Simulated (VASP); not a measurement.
Input of a VASP 6.6.1 run:

Contents of INCAR:

```
SYSTEM = GaBiSe4
ALGO = Normal
EDIFF = 1E-6
ENCUT = 500
GGA = PE
GGA_COMPAT = .FALSE.
ISIF = 2
ISMEAR = 0
LASPH = .TRUE.
LCHARG = .FALSE.
LREAL = .FALSE.
LWAVE = .FALSE.
NBANDS = 35
NELM = 120
PREC = Accurate
SIGMA = 0.15
```

The input KPOINTS:

```
k-points
0
G
  3 3 2
  0 0 0
```

Contents of POSCAR:

```
GaBiSe4
1.0
    5.4990017204      0.0000000000      0.0000000000
    0.0000000000      5.4990017204      0.0000000000
    0.0000000000      0.0000000000      5.7559233033
Ga Bi Se
1 1 4
Direct
    0.5000000000      0.5000000000      0.0000000000
    0.0000000000      0.0000000000      0.5000000000
    0.0000000000      0.5000000000      0.0000000000
    0.5000000000      0.0000000000      0.0000000000
    0.0000000000      0.5000000000      0.5000000000
    0.5000000000      0.0000000000      0.5000000000
```

Potentials or basis: VASP PAW PBE potentials, release 64 (Ga_d, Bi_d, Se).

Run with:

```bash
$ cat potpaw_PBE.64/Ga_d/POTCAR potpaw_PBE.64/Bi_d/POTCAR potpaw_PBE.64/Se/POTCAR > POTCAR
$ mpirun -np 1 vasp_std > vasp.out
```

Predict the band gap on the k mesh.

zero (bands 26 and 27 overlap by 1.12 eV).

What does it give for the pressure?

0.2 GPa.

Caveat: the k points lie up to 0.55 Å⁻¹ apart, too coarse for converged energies and pressures of a metal; spin-orbit coupling is left out, which moves the levels of the heavy elements.

Cost: the PBE single point behind this (6 atoms in its input) needed 36 s on one MPI rank of Intel Xeon 8481C. The host was shared with other jobs.
